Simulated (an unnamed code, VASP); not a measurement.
# PbO2 in VASP and in the unnamed code

The input INCAR:

```
  PREC = Accurate
  ENCUT = 520
  EDIFF = 1E-6
  ISMEAR = 0
  SIGMA = 0.1
  LREAL = F
  LASPH = T
  NELM = 80
  ALGO = Normal
  ISIF = 2
  LWAVE = F
  LCHARG = T
  GGA = PS
  LELF = T
  LVHAR = T
  NBANDS = 20
```

File KPOINTS:

```
Automatic mesh
0
Gamma
  14 14 14
```

POSCAR

```
PbO2
1.0
    0.0000000000      2.7805118875      2.7805118875
    2.7805118875      0.0000000000      2.7805118875
    2.7805118875      2.7805118875      0.0000000000
Pb O
1 2
Direct
    0.0000000000      0.0000000000      0.0000000000
    0.2500000000      0.2500000000      0.2500000000
    0.7500000000      0.7500000000      0.7500000000
```

Input for the unnamed code:

```yaml
crystal:
  lattice:
    - [0.0, 2.7805118875, 2.7805118875]
    - [2.7805118875, 0.0, 2.7805118875]
    - [2.7805118875, 2.7805118875, 0.0]
  atoms:
    - { symbol: Pb, position: [0.0, 0.0, 0.0] }
    - { symbol: O, position: [0.25, 0.25, 0.25] }
    - { symbol: O, position: [0.75, 0.75, 0.75] }
basis:
  ecutwfc: 420
kpoints:
  mp_grid: { grid: [14, 14, 14] }
hamiltonian:
  xc: pbesol
scf:
  occupations: { method: gaussian, width: 0.1 }
output:
  forces: true
  stress: true
  eigenvalues: true
```

Alike in both runs: task single point; functional PBEsol; k mesh 14 × 14 × 14; occupations gaussian, width 0.1 eV; no spin polarisation.

|  | VASP | unnamed code |
| --- | --- | --- |
| version | VASP 6.6.1 | unnamed code |
| potentials or method | VASP PAW PBE potentials, release 64 (Pb_d, O) | scalar-relativistic, plane waves, PAW |
| plane-wave cutoff (eV) | 520 | 420 |
| valence electrons in the cell | 26 | 26 |

```csv
,VASP,unnamed code,unnamed code less VASP
gap on the k mesh at the Fermi level (eV),none,none,-
pressure (GPa),-14.1,-14.2,-0.08
```

VASP's potentials were made for PBE, not for PBEsol. A gap of «none» marks a metal or a gap that the smearing closes.

Spin-orbit coupling is off throughout.

Run times:

- unnamed code: 3.7 s of wall time on 1 thread (processor not recorded), started by `dft run input.yaml --threads 1 --pin off --max-ram 1331MiB --backend cpu --events-out ev --progress --plain --runs-dir out`.

Each time is that of a single run on a host shared with other jobs, which can slow it. A time includes anything else that the run computed. The unnamed code was a development build. These times show the scale of the cost.
